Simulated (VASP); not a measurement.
# Au (Fm-3m) in VASP: single point with r2SCAN+U

Aim: the single point of Au with r2SCAN+U.

All numbers are computed with VASP 6.6.1; they aren't measurements. Logs are shortened: lines on timing, memory, paths and dates and some standing lists are left out, and cuts for length are marked.

### 1 The cell of the first run

Symmetry: Fm-3m, No. 225, cubic system. Conventional cell: a = 4.205 Å, b = 4.205 Å, c = 4.205 Å, α = 90.00°, β = 90.00°, γ = 90.00°. Au (site symmetry m-3m) has 12 Au at 2.97 Å within 3.9 Å.

### 2 Single point, r2SCAN+U

POSCAR

```
Au
1.0
    0.0000000000      2.1024553844      2.1024553844
    2.1024553844      0.0000000000      2.1024553844
    2.1024553844      2.1024553844      0.0000000000
Au
1
Direct
    0.0000000000      0.0000000000      0.0000000000
```

INCAR.step1

```
PREC = Accurate
ENCUT = 550
ISMEAR = 0
SIGMA = 0.1
LREAL = False
LASPH = True
NELM = 200
LMAXMIX = 4
LDAU = True
LDAUTYPE = 2
LDAUL = 2
LDAUU = 4
LDAUJ = 0
NBANDS = 12
GGA = PE
ALGO = Normal
EDIFF = 1E-5
LWAVE = True
LCHARG = False
GGA_COMPAT = False
```

INCAR.step2

```
PREC = Accurate
ENCUT = 550
EDIFF = 1E-6
ISMEAR = 0
SIGMA = 0.1
LREAL = False
LASPH = True
NELM = 200
ALGO = Normal
ISIF = 2
LWAVE = False
LCHARG = False
LMAXMIX = 4
LDAU = True
LDAUTYPE = 2
LDAUL = 2
LDAUU = 4
LDAUJ = 0
LDAUPRINT = 1
METAGGA = R2SCAN
LMIXTAU = True
NBANDS = 12
ISTART = 1
GGA_COMPAT = False
```

KPOINTS

```
regular mesh
0
Gamma
  18 18 18
```

Potentials or basis: VASP PAW PBE potentials, release 64 (Au).

Launch:

```console
cat potpaw_PBE.64/Au/POTCAR > POTCAR
cp INCAR.step1 INCAR
mpirun -np 1 vasp_std > vasp.out
cp INCAR.step2 INCAR
mpirun -np 1 vasp_std > vasp.out
```

OUTCAR:

```text
PREC = Accurate
   ENCUT = 550
   EDIFF = 1E-6
   ISMEAR = 0
   LREAL = False
   LASPH = True
   NELM = 200
   ISIF = 2
   METAGGA = R2SCAN
   ISTART = 1

 ion  position               nearest neighbor table
   1  0.000  0.000  0.000-

  LATTYP: Found a face centered cubic cell.
 ALAT       =     4.2049107688

  Lattice vectors:

 A1 = (   0.0000000000,   2.1024553844,   2.1024553844)
 A2 = (   2.1024553844,   0.0000000000,   2.1024553844)
 A3 = (   2.1024553844,   2.1024553844,   0.0000000000)

Analysis of symmetry for initial positions (statically):
=====================================================================
 Subroutine PRICEL returns:
 Original cell was already a primitive cell.

 Routine SETGRP: Setting up the symmetry group for a
 face centered cubic supercell.

 Subroutine GETGRP returns: Found 48 space group operations
 (whereof 48 operations were pure point group operations)
 out of a pool of 48 trial point group operations.

The static configuration has the point symmetry O_h .

Analysis of symmetry for dynamics (positions and initial velocities):
=====================================================================
 Subroutine PRICEL returns:
 Original cell was already a primitive cell.

 Routine SETGRP: Setting up the symmetry group for a
 face centered cubic supercell.

 Subroutine GETGRP returns: Found 48 space group operations
 (whereof 48 operations were pure point group operations)
 out of a pool of 48 trial point group operations.

The dynamic configuration has the point symmetry O_h .

 Subroutine INISYM returns: Found 48 space group operations
 (whereof 48 operations are pure point group operations),
 and found     1 'primitive' translations

----------------------------------------------------------------------------------------

                                     Primitive cell

  volume of cell :      18.5870

  direct lattice vectors                    reciprocal lattice vectors
     0.000000000  2.102455384  2.102455384    -0.237817175  0.237817175  0.237817175
     2.102455384  0.000000000  2.102455384     0.237817175 -0.237817175  0.237817175
     2.102455384  2.102455384  0.000000000     0.237817175  0.237817175 -0.237817175

  length of vectors
     2.973320919  2.973320919  2.973320919     0.411911430  0.411911430  0.411911430

  position of ions in fractional coordinates (direct lattice)
     0.000000000  0.000000000  0.000000000

  ion indices of the primitive-cell ions
   primitive index   ion index
                 1           1

----------------------------------------------------------------------------------------

 KPOINTS: regular mesh

Automatic generation of k-mesh.
 Grid dimensions read from file:
 generate k-points for:   18   18   18

 Generating k-lattice:

  Cartesian coordinates                     Fractional coordinates (reciprocal lattice)
    -0.013212065  0.013212065  0.013212065     0.055555556  0.000000000  0.000000000
     0.013212065 -0.013212065  0.013212065     0.000000000  0.055555556  0.000000000
     0.013212065  0.013212065 -0.013212065     0.000000000  0.000000000  0.055555556

  Length of vectors
     0.022883968  0.022883968  0.022883968

  Shift w.r.t. Gamma in fractional coordinates (k-lattice)
     0.000000000  0.000000000  0.000000000

 Subroutine IBZKPT returns following result:
 ===========================================

 Found    195 irreducible k-points:

 Following reciprocal coordinates:
            Coordinates               Weight
  0.000000  0.000000  0.000000      1.000000
  0.055556  0.000000  0.000000      8.000000
  0.111111  0.000000  0.000000      8.000000
  0.166667  0.000000  0.000000      8.000000
[... 37 lines left out ...]
   ENCUT  =  550.0 eV  40.42 Ry    6.36 a.u.   5.69  5.69  5.69*2*pi/ulx,y,z
   NELM   =    200;   NELMIN=  2; NELMDL=  0     # of ELM steps
   EDIFF  = 0.1E-05   stopping-criterion for ELM
   LREAL  =      F    real-space projection
   EDIFFG = 0.1E-04   stopping-criterion for IOM
   NSW    =      0    number of steps for IOM
   IBRION =     -1    ionic relax: 0-MD 1-quasi-New 2-CG
   NFREE  =      0    steps in history (QN), initial steepest desc. (CG)
   ISIF   =      2    stress and relaxation
   ISYM   =      2    0-nonsym 1-usesym 2-fastsym
   POTIM  = 0.5000    time-step for ionic-motion
   TEBEG  =    0.0;   TEEND  =   0.0 temperature during run
   PSTRESS=    0.0 pullay stress
   NELECT =      11.0000    total number of electrons
   NUPDOWN=      -1.0000    fix difference up-down
   EMIN   =  10.00;   EMAX   =-10.00  energy-range for DOS
   EFERMI =   0.00;   METHOD = LEGACY
   ISMEAR =     0;   SIGMA  =   0.10  broadening in eV -4-tet -1-fermi 0-gaus
   EFERMI_NEDOS =   21; number of points for ismear=-14 and -15
   IALGO  =     38    algorithm
   IMIX   =      4    mixing-type and parameters
     AMIX     =   0.40;   BMIX     =  1.00
     AMIX_MAG =   1.60;   BMIX_MAG =  1.00
  volume/ion in A,a.u.               =      18.59       125.43
  Fermi-wavevector in a.u.,A,eV,Ry     =   1.374471  2.597374 25.703728  1.889171
  Thomas-Fermi vector in A             =   2.499895
   LORBIT       =      0    0 simple, 1 ext, 2 COOP (PROOUT), +10 PAW based schemes
 LDA+U is selected, type is set to LDAUTYPE =  2
   angular momentum for each species LDAUL =     2
   U (eV)           for each species LDAUU =   4.0
   J (eV)           for each species LDAUJ =   0.0
   METAGGA = R2SCAN    functional components
   LHFCALC =     F    Hartree Fock is set to
   AEXX    =    0.0000 exact exchange contribution
   IVDW    =     0    specifies the selected vdW correction
   LEPSILON=     F    determine dielectric tensor
   LRPA    =     F    only Hartree local field effects (RPA)
 non-spin polarized calculation
 Gauss-broadening in eV      SIGMA  =   0.10
  energy-cutoff  :      550.00
  volume of cell :       18.59
 maximum number of plane-waves:       556
   NGX = 11   NGY = 11   NGZ = 11

atom =   1  type =  1  l = 2

 onsite density matrix

spin component  1

  0.8990  0.0000 -0.0000 -0.0000  0.0000
  0.0000  0.8990 -0.0000 -0.0000  0.0000
 -0.0000 -0.0000  0.9123 -0.0000 -0.0000
 -0.0000 -0.0000 -0.0000  0.8990 -0.0000
  0.0000  0.0000 -0.0000 -0.0000  0.9123

spin component  2

  0.8990  0.0000 -0.0000 -0.0000  0.0000
  0.0000  0.8990 -0.0000 -0.0000  0.0000
 -0.0000 -0.0000  0.9123 -0.0000 -0.0000
 -0.0000 -0.0000 -0.0000  0.8990 -0.0000
  0.0000  0.0000 -0.0000 -0.0000  0.9123

 occupancies and eigenvectors

  o =  0.8990  v =  1.0000  0.0000  0.0000  0.0000  0.0000  0.0000  0.0000  0.0000  0.0000  0.0000      0.0000  0.0000  0.0000  0.0000  0.0000  0.0000  0.0000  0.0000  0.0000  0.0000
  o =  0.8990  v =  0.0000  0.0000  0.0000  0.0000  0.0000  1.0000  0.0000  0.0000  0.0000  0.0000      0.0000  0.0000  0.0000  0.0000  0.0000  0.0000  0.0000  0.0000  0.0000  0.0000
  o =  0.8990  v =  0.0000  0.7005  0.0000  0.7137 -0.0000  0.0000  0.0000  0.0000  0.0000  0.0000      0.0000  0.0000  0.0000  0.0000  0.0000  0.0000  0.0000  0.0000  0.0000  0.0000
  o =  0.8990  v =  0.0000  0.0000  0.0000  0.0000  0.0000  0.0000  0.7005  0.0000  0.7137 -0.0000      0.0000  0.0000  0.0000  0.0000  0.0000  0.0000  0.0000  0.0000  0.0000  0.0000
  o =  0.8990  v =  0.0000  0.7137  0.0000 -0.7005  0.0000  0.0000  0.0000  0.0000  0.0000  0.0000      0.0000  0.0000  0.0000  0.0000  0.0000  0.0000  0.0000  0.0000  0.0000  0.0000
  o =  0.8990  v =  0.0000  0.0000  0.0000  0.0000  0.0000  0.0000  0.7137  0.0000 -0.7005  0.0000      0.0000  0.0000  0.0000  0.0000  0.0000  0.0000  0.0000  0.0000  0.0000  0.0000
  o =  0.9123  v =  0.0000  0.0000  0.0000  0.0000  0.0000  0.0000  0.0000  0.0655  0.0000  0.9978      0.0000  0.0000  0.0000  0.0000  0.0000  0.0000  0.0000  0.0000  0.0000  0.0000
  o =  0.9123  v =  0.0000  0.0000  0.0655  0.0000  0.9978  0.0000  0.0000  0.0000  0.0000  0.0000      0.0000  0.0000  0.0000  0.0000  0.0000  0.0000  0.0000  0.0000  0.0000  0.0000
  o =  0.9123  v =  0.0000  0.0000  0.0000  0.0000  0.0000  0.0000  0.0000 -0.9978 -0.0000  0.0655      0.0000  0.0000  0.0000  0.0000  0.0000  0.0000  0.0000  0.0000  0.0000  0.0000
  o =  0.9123  v =  0.0000  0.0000 -0.9978 -0.0000  0.0655  0.0000  0.0000  0.0000  0.0000  0.0000      0.0000  0.0000  0.0000  0.0000  0.0000  0.0000  0.0000  0.0000  0.0000  0.0000

 number of electron      10.9999999 magnetization

 Free energy of the ion-electron system (eV)
  ---------------------------------------------------
  ext. energy  EPLUGINS =         0.00000000
  ---------------------------------------------------
  free energy    TOTEN  =       -48.67117685 eV

  energy without entropy =      -48.67001331  energy(sigma->0) =      -48.67059508

 E-fermi :   7.5625     XC(G=0): -12.8577

 val. band max:        7.5421838814   @ k =   0.5000   0.3333   0.1111
 cond. band min:       7.5700160688   @ k =   0.5000   0.1667   0.0556
 fundamental gap:      0.0278321874
 Fermi energy:         7.5625259341

 k-point     1 :       0.0000    0.0000    0.0000
  band No.  band energies     occupation
      1      -1.0842      2.00000
      2       2.2626      2.00000
      3       2.2626      2.00000
      4       2.2626      2.00000
      5       3.4920      2.00000
      6       3.4920      2.00000
      7      23.3973      0.00000
      8      26.9040      0.00000
      9      26.9040      0.00000
     10      26.9040      0.00000
     11      31.7233      0.00000
     12      34.3817      0.00000
[... 331 lines left out ...]
 k-point    24 :      -0.2222    0.0556    0.0000
  band No.  band energies     occupation
      1       0.3924      2.00000
      2       2.2972      2.00000
      3       2.5509      2.00000
      4       2.5866      2.00000
      5       3.4628      2.00000
      6       3.9125      2.00000
      7      19.3258      0.00000
      8      24.0137      0.00000
      9      26.3213      0.00000
     10      28.9912      0.00000
     11      29.0855      0.00000
     12      30.5982      0.00000

 [... further k-points ...]

------------------------ aborting loop because EDIFF is reached ----------------------------------------

  FORCE on cell =-STRESS in cart. coord.  units (eV):
  Direction    XX          YY          ZZ          XY          YZ          ZX
  --------------------------------------------------------------------------------------
  -------------------------------------------------------------------------------------
  Total       -0.8685187     -0.8685187     -0.8685187     -0.0000000      0.0000000     -0.0000000
  in kB      -74.8650957    -74.8650957    -74.8650957     -0.0000000      0.0000000     -0.0000000
  external PRESSURE =     -74.8650957 kB  Pullay stress =       0.0000000 kB

 VOLUME and BASIS-vectors are now :
 -----------------------------------------------------------------------------
  energy-cutoff  :      550.00
  volume of cell :       18.59
      direct lattice vectors                 reciprocal lattice vectors
     0.000000000  2.102455384  2.102455384    -0.237817175  0.237817175  0.237817175
     2.102455384  0.000000000  2.102455384     0.237817175 -0.237817175  0.237817175
     2.102455384  2.102455384  0.000000000     0.237817175  0.237817175 -0.237817175

 POSITION                                       TOTAL-FORCE (eV/Angst)
 -----------------------------------------------------------------------------------
      0.00000      0.00000      0.00000         0.000000      0.000000      0.000000
 -----------------------------------------------------------------------------------
    total drift:                                0.000000      0.000000      0.000000

  FREE ENERGIE OF THE ION-ELECTRON SYSTEM (eV)
  ---------------------------------------------------
  free  energy   TOTEN  =       -48.6711768515 eV

  energy  without entropy=      -48.6700133114  energy(sigma->0) =      -48.67059508
```

Wall time 99 s (1 thread of Intel Xeon 8481C, shared host); peak memory 0.18 GiB.

What came out:

* Free energy: -48.6712 eV
* Pressure: -7.5 GPa
* Band gap on the k mesh: zero (an odd number of electrons rules out a gap without spin polarisation)

Eigenvalues of the final occupation matrices:
| site | spin | trace | eigenvalues |
| --- | --- | --- | --- |
| site 1 d | 1 | 4.52 | 0.90 0.90 0.90 0.91 0.91 |
| site 1 d | 2 | 4.52 | 0.90 0.90 0.90 0.91 0.91 |

Caveat: the cell stands under tension; the PAW data sets were made with another functional, which shifts forces and pressure a little; spin-orbit coupling is left out, which moves the levels of the heavy elements; U without spin polarisation on a metal has little footing; the U is typed as a test and isn't derived for this compound.

The gap in the log of VASP goes by the Fermi energy; the results here count the filled bands.